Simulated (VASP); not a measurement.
CdTe, 2 atoms in the cell. The typed cell holds 2 atoms: a = 4.533 Å, b = 4.533 Å, c = 4.533 Å, α = 60.00°, β = 60.00°, γ = 60.00°.  This cell differs from its parent crystal: atoms moved at random.

```yaml
Program: VASP 6.6.1
Task: single point
Functional: PBE
Dispersion: D3(BJ)
Potentials_or_basis: VASP PAW PBE potentials, release 64 (Te, Cd)
Cutoff: 520 eV
k_mesh: 6 × 6 × 6
Occupations: gaussian, width 0.01 eV
Spin: non-collinear spin, zero start, spin-orbit coupling
Starting_moments: "[[0.0, 0.0, 0.0], [0.0, 0.0, 0.0]] μB"
Dipole_correction: no
Further_INCAR_settings: ALGO = Normal; EDIFF = 1e-07; NBANDS = 30
```

Potentials or basis: VASP PAW PBE potentials, release 64 (Te, Cd).

Command:

```sh
$ cat potpaw_PBE.64/Te/POTCAR potpaw_PBE.64/Cd/POTCAR > POTCAR
$ mpirun -np 1 vasp_ncl > vasp.out
```

Hardware: 1 thread of Intel(R) Xeon(R) 6975P-C (Granite Rapids), with other jobs on the host.

Task: How long does it take, and how much memory?

Result: It took 12 min on 1 thread of Intel(R) Xeon(R) 6975P-C (Granite Rapids), on a shared host, peak memory 0.83 GiB. Counts: scf iterations 16, k points 216.
